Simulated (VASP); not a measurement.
BaPb:

```xyz
2
Lattice="0.0000 3.6185 3.6185 3.6185 0.0000 3.6185 3.6185 3.6185 0.0000" Properties=species:S:1:pos:R:3 pbc="T T T"
Ba    0.0000    0.0000    0.0000
Pb    3.6185    3.6185    3.6185
```

- Program: VASP 6.6.1
- Task: relaxation of cell and atoms
- Functional: LDA
- Potentials or basis: VASP PAW LDA potentials, release 64 (Ba_sv, Pb_d)
- Cutoff: 500 eV
- k mesh: 7 × 7 × 7
- Occupations: fermi-dirac, width 0.05 eV
- Spin: no spin polarisation

At the start: pressure -2.0 GPa; volume 47.38 Å³/atom.

Q: How do energy, volume and symmetry change on relaxing?

A: Over 3 steps the energy falls by 31.6 meV/atom and the volume is 42.87 Å³/atom (-9.5 %); space group Fm-3m (No. 225, to 0.1 Å) before and after.

Step by step:
| step | energy change (eV) | largest force (eV/Å) | pressure (GPa) | volume (Å³) |
| --- | --- | --- | --- | --- |
| 1 | 0.0000 | 0.0000 | -2.04 | 94.76 |
| 2 | -0.0622 | 0.0000 | -0.29 | 86.71 |
| 3 | -0.0632 | 0.0000 | -0.01 | 85.73 |

Final structure:
```
Ba Pb
1.0
     0.00000    3.49976    3.49976
     3.49976    0.00000    3.49976
     3.49976    3.49976    0.00000
Ba Pb
1 1
Direct
  0.00000 0.00000 0.00000
  0.50000 0.50000 0.50000
```

Time and hardware: the LDA cell relaxation behind this (2 atoms in its input) took 2.3 min of wall time on one MPI rank of Intel Xeon 8481C. The command was `mpirun -np 1 vasp_std > vasp.out`. The host was shared with other jobs, which can slow a run.
